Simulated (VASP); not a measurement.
# MoSe2 in VASP: a series of runs, part 2 of 2

VASP 6.6.1.

### 4 Single point, PBE+D3(BJ)

This run uses another cell than the first one.

INCAR reads:

```
SYSTEM = MoSe2
PREC = Accurate
ENCUT = 400
EDIFF = 1E-6
ISMEAR = 0
SIGMA = 0.1
LREAL = .False.
LASPH = .True.
NELM = 120
ALGO = Normal
ISIF = 2
LWAVE = .False.
LCHARG = .False.
LDIPOL = .True.
IDIPOL = 3
DIPOL = 0.5 0.5 0.500
GGA = PE
IVDW = 12
NBANDS = 20
GGA_COMPAT = .False.
NELMDL = -8
```

KPOINTS reads:

```
Automatic mesh
0
Gamma
  15 15 1
  0 0 0
```

POSCAR reads:

```
MoSe2
1.0
    3.2880000000      0.0000000000      0.0000000000
   -1.6440000000      2.8474915277      0.0000000000
    0.0000000000      0.0000000000     32.0000000000
Mo Se
1 2
Direct
    0.0000000000      0.0000000000      0.5000000000
    0.3333333333      0.6666666667      0.5530781250
    0.6666666667      0.3333333333      0.4469218750
```

Potentials or basis: VASP PAW PBE potentials, release 64 (Mo_sv, Se).

On the command line:

```sh
$ cat potpaw_PBE.64/Mo_sv/POTCAR potpaw_PBE.64/Se/POTCAR > POTCAR
$ mpirun -np 1 vasp_std > vasp.out
```

OUTCAR:

```text
SYSTEM = MoSe2
   PREC = Accurate
   ENCUT = 400
   EDIFF = 1E-6
   ISMEAR = 0
   LREAL = .False.
   LASPH = .True.
   NELM = 120
   ISIF = 2
   GGA = PE
   IVDW = 12
   NELMDL = -8
 IVDW          = 12

 ion  position               nearest neighbor table
   1  0.000  0.000  0.500-   2 2.55   3 2.55   3 2.55   2 2.55   3 2.55   2 2.55
   2  0.333  0.667  0.553-   1 2.55   1 2.55   1 2.55
   3  0.667  0.333  0.447-   1 2.55   1 2.55   1 2.55

  LATTYP: Found a hexagonal cell.
 ALAT       =     3.2880000000
 C/A-ratio  =     9.7323600973

  Lattice vectors:

 A1 = (   3.2880000000,   0.0000000000,   0.0000000000)
 A2 = (  -1.6440000000,   2.8474915277,   0.0000000000)
 A3 = (   0.0000000000,   0.0000000000,  32.0000000000)

Analysis of symmetry for initial positions (statically):
=====================================================================
 Subroutine PRICEL returns:
 Original cell was already a primitive cell.

 Routine SETGRP: Setting up the symmetry group for a
 hexagonal supercell.

 Subroutine GETGRP returns: Found 12 space group operations
 (whereof 12 operations were pure point group operations)
 out of a pool of 24 trial point group operations.

The static configuration has the point symmetry D_3d.

Analysis of symmetry for dynamics (positions and initial velocities):
=====================================================================
 Subroutine PRICEL returns:
 Original cell was already a primitive cell.

 Routine SETGRP: Setting up the symmetry group for a
 hexagonal supercell.

 Subroutine GETGRP returns: Found 12 space group operations
 (whereof 12 operations were pure point group operations)
 out of a pool of 24 trial point group operations.

The dynamic configuration has the point symmetry D_3d.

 Subroutine INISYM returns: Found 12 space group operations
 (whereof 12 operations are pure point group operations),
 and found     1 'primitive' translations

[... 122 lines left out ...]
   LHFCALC =     F    Hartree Fock is set to
   AEXX    =    0.0000 exact exchange contribution
   IVDW    =    12    specifies the selected vdW correction
   LEPSILON=     F    determine dielectric tensor
   LRPA    =     F    only Hartree local field effects (RPA)
 non-spin polarized calculation
 Gauss-broadening in eV      SIGMA  =   0.10
  energy-cutoff  :      400.00
  volume of cell :      299.60
 maximum number of plane-waves:      5497
 NGX is ok and might be reduce to    24
   NGX = 11   NGY = 11   NGZ =105

 dipolmoment           0.000000      0.000000      0.000000 electrons x Angstroem

 number of electron      26.0000005 magnetization

 dipolmoment           0.000000      0.000000     -0.000000 electrons x Angstroem

 Free energy of the ion-electron system (eV)
  ---------------------------------------------------
  ext. energy  EPLUGINS =         0.00000000
  ---------------------------------------------------
  free energy    TOTEN  =       -19.27320979 eV

  energy without entropy =      -19.26514592  energy(sigma->0) =      -19.26917785

 E-fermi :  -2.2122     XC(G=0):  -2.5384

 val. band max:       -2.2359143990   @ k =   0.2000   0.2000   0.0000
 cond. band min:      -2.2072699487   @ k =   0.2667   0.2667   0.0000
 fundamental gap:      0.0286444504
 Fermi energy:        -2.2121574992

 k-point     1 :       0.0000    0.0000    0.0000
  band No.  band energies     occupation
      1     -63.8931      2.00000
      2     -37.9826      2.00000
      3     -37.9040      2.00000
      4     -37.9040      2.00000
      5     -17.2312      2.00000
      6     -16.3598      2.00000
[... 541 lines left out ...]
     19       3.8524      0.00000
     20       5.5759      0.00000

 [... further k-points ...]

------------------------ aborting loop because EDIFF is reached ----------------------------------------

 vacuum level on the upper side and lower side of the slab       (xc-potential included)        -0.007        -0.007

 Edisp (eV)   -1.03481

 E8    (eV) :    -0.4761

  FORCE on cell =-STRESS in cart. coord.  units (eV):
  Direction    XX          YY          ZZ          XY          YZ          ZX
  --------------------------------------------------------------------------------------
  -------------------------------------------------------------------------------------
  Total      -0.70539    -0.70539     0.60950     0.00000     0.00000    -0.00000
  in kB      -3.77223    -3.77223     3.25940     0.00000     0.00000    -0.00000
  external pressure =       -1.43 kB  Pullay stress =        0.00 kB

 VOLUME and BASIS-vectors are now :
 -----------------------------------------------------------------------------
  energy-cutoff  :      400.00
  volume of cell :      299.60
      direct lattice vectors                 reciprocal lattice vectors
     3.288000000  0.000000000  0.000000000     0.304136253  0.175593148  0.000000000
    -1.644000000  2.847491528  0.000000000     0.000000000  0.351186295  0.000000000
     0.000000000  0.000000000 32.000000000     0.000000000  0.000000000  0.031250000

 POSITION                                       TOTAL-FORCE (eV/Angst)
 -----------------------------------------------------------------------------------
      0.00000      0.00000     16.00000        -0.000000      0.000000      0.000000
     -0.00000      1.89833     17.69850        -0.000000      0.000000      0.215826
      1.64400      0.94916     14.30150         0.000000     -0.000000     -0.215826
 -----------------------------------------------------------------------------------
    total drift:                               -0.000000      0.000000     -0.000000

  FREE ENERGIE OF THE ION-ELECTRON SYSTEM (eV)
  ---------------------------------------------------
  free  energy   TOTEN  =       -20.3080213416 eV

  energy  without entropy=      -20.2999574759  energy(sigma->0) =      -20.30398941

 vacuum level on the upper side and lower side of the slab         2.305         2.305
```

OSZICAR:

```text
N       E                     dE             d eps       ncg     rms          rms(c)
DAV:   1     0.127772778638E+03    0.12777E+03   -0.11342E+04  1512   0.778E+02
DAV:   2    -0.942643960950E+01   -0.13720E+03   -0.13376E+03  1564   0.182E+02
DAV:   3    -0.201718634556E+02   -0.10745E+02   -0.10636E+02  1500   0.464E+01
[... 17 lines left out ...]
DAV:  21    -0.192731942750E+02   -0.31785E-04   -0.93363E-07  1100   0.239E-03    0.823E-04
DAV:  22    -0.192732045643E+02   -0.10289E-04   -0.27918E-07  1016   0.151E-03    0.238E-04
DAV:  23    -0.192732079155E+02   -0.33512E-05   -0.71871E-08   868   0.703E-04    0.225E-04
DAV:  24    -0.192732091303E+02   -0.12148E-05   -0.22539E-08   868   0.445E-04    0.781E-05
DAV:  25    -0.192732097864E+02   -0.65611E-06   -0.10716E-08   816   0.298E-04
   1 F= -.20308021E+02 E0= -.20303989E+02  d E =-.806387E-02
```

Wall time 4.9 min (1 thread of Intel Xeon 8481C, shared host); peak memory 0.38 GiB.

Results:

* Free energy: -20.3080 eV
* Largest force: 0.216 eV/Å
* Band gap on the k mesh: zero (bands 13 and 14 overlap by 0.31 eV)
* Dispersion energy per atom: -0.345 eV

Forces in eV/Å, atoms in the order of the input:
```
Mo   0.000  0.000  0.000
Se   0.000  0.000  0.216
Se   0.000  0.000 -0.216
```

Levels at points of the mesh, in eV from the Fermi level:
```tsv
k point	band 11	band 12	band 13	band 14	band 15	band 16
(0.00, 0.00, 0.00)	-1.23	-0.86	-0.86	0.40	0.40	3.25
```

### 5 Single point, PBE+D3(BJ)

INCAR is that of step 4.

KPOINTS is that of step 4.

POSCAR reads:

```
MoSe2
1.0
    3.1800000000      0.0000000000      0.0000000000
   -1.5900000000      2.7539607840      0.0000000000
    0.0000000000      0.0000000000     32.0000000000
Mo Se
1 2
Direct
    0.0000000000      0.0000000000      0.5000000000
    0.3333333333      0.6666666667      0.5507187500
    0.6666666667      0.3333333333      0.4492812500
```

On the command line:

```sh
$ cat potpaw_PBE.64/Mo_sv/POTCAR potpaw_PBE.64/Se/POTCAR > POTCAR
$ mpirun -np 1 vasp_std > vasp.out
```

It took 4.7 min on 1 thread of Intel Xeon 8481C, shared host; peak memory 0.37 GiB.

The run converged. Its results:

```yaml
Free_energy: -19.9883 eV
Largest_force: 2.394 eV/Å
Band_gap_on_the_k_mesh: zero (bands 13 and 14 overlap by 0.32 eV)
Dispersion_energy_per_atom: -0.375 eV
```

Forces on the atoms (eV/Å):
```
Mo   0.000  0.000  0.000
Se   0.000  0.000  2.394
Se   0.000  0.000 -2.394
```

Levels at points of the mesh, in eV from the Fermi level:
```csv
k point,band 10,band 11,band 12,band 13,band 14,band 15,band 16,band 17
"(0.00, 0.00, 0.00)",-3.27,-1.40,-1.08,-1.08,0.54,0.54,3.84,3.84
```

### 6 Single point, PBE+D3(BJ)

This run uses another cell than the first one.

INCAR reads:

```
PREC = Accurate
ENCUT = 400
EDIFF = 1E-6
ISMEAR = 0
SIGMA = 0.1
LREAL = F
LASPH = T
NELM = 120
ALGO = Normal
ISIF = 2
LWAVE = F
LCHARG = F
LDIPOL = T
IDIPOL = 3
DIPOL = 0.5 0.5 0.500
GGA = PE
IVDW = 12
NBANDS = 20
GGA_COMPAT = F
NELMDL = -8
```

KPOINTS reads:

```
Automatic mesh
0
Gamma
  15 15 1
```

POSCAR reads:

```
MoSe2
1.0
    3.3420000000      0.0000000000      0.0000000000
   -1.6710000000      2.8942568995      0.0000000000
    0.0000000000      0.0000000000     32.0000000000
Mo Se
1 2
Direct
    0.0000000000      0.0000000000      0.5000000000
    0.3333333333      0.6666666667      0.5519062500
    0.6666666667      0.3333333333      0.4480937500
```

Potentials or basis: VASP PAW PBE potentials, release 64 (Mo_sv, Se).

On the command line:

```sh
$ cat potpaw_PBE.64/Mo_sv/POTCAR potpaw_PBE.64/Se/POTCAR > POTCAR
$ mpirun -np 1 vasp_std > vasp.out
```

OUTCAR:

```text
PREC = Accurate
   ENCUT = 400
   EDIFF = 1E-6
   ISMEAR = 0
   LREAL = F
   LASPH = T
   NELM = 120
   ISIF = 2
   GGA = PE
   IVDW = 12
   NELMDL = -8
 IVDW          = 12

 ion  position               nearest neighbor table
   1  0.000  0.000  0.500-   2 2.55   3 2.55   3 2.55   2 2.55   3 2.55   2 2.55
   2  0.333  0.667  0.552-   1 2.55   1 2.55   1 2.55
   3  0.667  0.333  0.448-   1 2.55   1 2.55   1 2.55

  LATTYP: Found a hexagonal cell.
 ALAT       =     3.3420000000
 C/A-ratio  =     9.5751047277

  Lattice vectors:

[... 753 lines left out ...]

  FORCE on cell =-STRESS in cart. coord.  units (eV):
  Direction    XX          YY          ZZ          XY          YZ          ZX
  --------------------------------------------------------------------------------------
  -------------------------------------------------------------------------------------
  Total      -1.22203    -1.22203     1.06979     0.00000     0.00000     0.00000
  in kB      -6.32558    -6.32558     5.53752     0.00000     0.00000     0.00000
  external pressure =       -2.37 kB  Pullay stress =        0.00 kB

 VOLUME and BASIS-vectors are now :
 -----------------------------------------------------------------------------
  energy-cutoff  :      400.00
  volume of cell :      309.52
      direct lattice vectors                 reciprocal lattice vectors
     3.342000000  0.000000000  0.000000000     0.299222023  0.172755915  0.000000000
    -1.671000000  2.894256900  0.000000000     0.000000000  0.345511831  0.000000000
     0.000000000  0.000000000 32.000000000     0.000000000  0.000000000  0.031250000

 POSITION                                       TOTAL-FORCE (eV/Angst)
 -----------------------------------------------------------------------------------
      0.00000      0.00000     16.00000        -0.000000      0.000000      0.000000
     -0.00000      1.92950     17.66100        -0.000000      0.000000      0.358576
      1.67100      0.96475     14.33900         0.000000     -0.000000     -0.358576
 -----------------------------------------------------------------------------------
    total drift:                                0.000000      0.000000      0.000000

  FREE ENERGIE OF THE ION-ELECTRON SYSTEM (eV)
  ---------------------------------------------------
  free  energy   TOTEN  =       -20.2585027465 eV

  energy  without entropy=      -20.2494981172  energy(sigma->0) =      -20.25400043

 vacuum level on the upper side and lower side of the slab         2.236         2.236
```

OSZICAR:

```text
N       E                     dE             d eps       ncg     rms          rms(c)
DAV:   1     0.129815639872E+03    0.12982E+03   -0.11341E+04  1512   0.777E+02
DAV:   2    -0.862068043148E+01   -0.13844E+03   -0.13544E+03  1520   0.179E+02
DAV:   3    -0.201991261292E+02   -0.11578E+02   -0.11428E+02  1564   0.474E+01
[... 17 lines left out ...]
DAV:  21    -0.192488152142E+02   -0.25053E-04   -0.62094E-07  1096   0.187E-03    0.634E-04
DAV:  22    -0.192488254705E+02   -0.10256E-04   -0.31873E-07  1008   0.143E-03    0.221E-04
DAV:  23    -0.192488285273E+02   -0.30568E-05   -0.70242E-08   900   0.666E-04    0.195E-04
DAV:  24    -0.192488300535E+02   -0.15262E-05   -0.34386E-08   824   0.470E-04    0.885E-05
DAV:  25    -0.192488305645E+02   -0.51103E-06   -0.73977E-09   812   0.264E-04
   1 F= -.20258503E+02 E0= -.20254000E+02  d E =-.900463E-02
```

stdout:

```text
POSCAR found type information on POSCAR MoSe
 POSCAR found :  2 types and       3 ions
 scaLAPACK will be used
 LDA part: xc-table for (Slater+PW92), standard interpolation
 POSCAR, INCAR and KPOINTS ok, starting setup
 FFT: planning ... GRIDC
 FFT: planning ... GRID_SOFT
 FFT: planning ... GRID
 WAVECAR not read
 entering main loop
```

Run time: 3 min. Hardware: 1 thread of Intel Xeon 8481C, shared host; peak memory 0.39 GiB.

What came out:

```yaml
Free_energy: -20.2585 eV
Largest_force: 0.359 eV/Å
Band_gap_on_the_k_mesh: zero (bands 13 and 14 overlap by 0.30 eV)
Dispersion_energy_per_atom: -0.337 eV
```

Forces on the atoms (eV/Å):
```
Mo   0.000  0.000  0.000
Se   0.000  0.000  0.359
Se   0.000  0.000 -0.359
```

### 7 Overview

```csv
cell,gap on the mesh (eV),largest force (eV/Å)
"a = 3.180, b = 3.180, c = 32.000 Å, angles 90.0, 90.0, 120.0°, 3 atoms, atomic positions A",none,0.17
"a = 3.288, b = 3.288, c = 32.000 Å, angles 90.0, 90.0, 120.0°, 3 atoms, atomic positions B",none,0.76
"a = 3.288, b = 3.288, c = 32.000 Å, angles 90.0, 90.0, 120.0°, 3 atoms, atomic positions C",none,0.22
"a = 3.180, b = 3.180, c = 32.000 Å, angles 90.0, 90.0, 120.0°, 3 atoms, atomic positions D",none,2.39
"a = 3.342, b = 3.342, c = 32.000 Å, angles 90.0, 90.0, 120.0°, 3 atoms, atomic positions B",none,0.36
```

Alike in all rows: task single point; level PBE+D3(BJ); potentials or basis VASP PAW PBE potentials, release 64 (Mo_sv, Se); no spin polarisation; k mesh 15 × 15 × 1; cutoff (eV) 400; smearing gaussian 0.1 eV.

Absolute energies hang on the potentials; compare differences alone.

The gap in the log of VASP goes by the Fermi energy; the results here count the filled bands.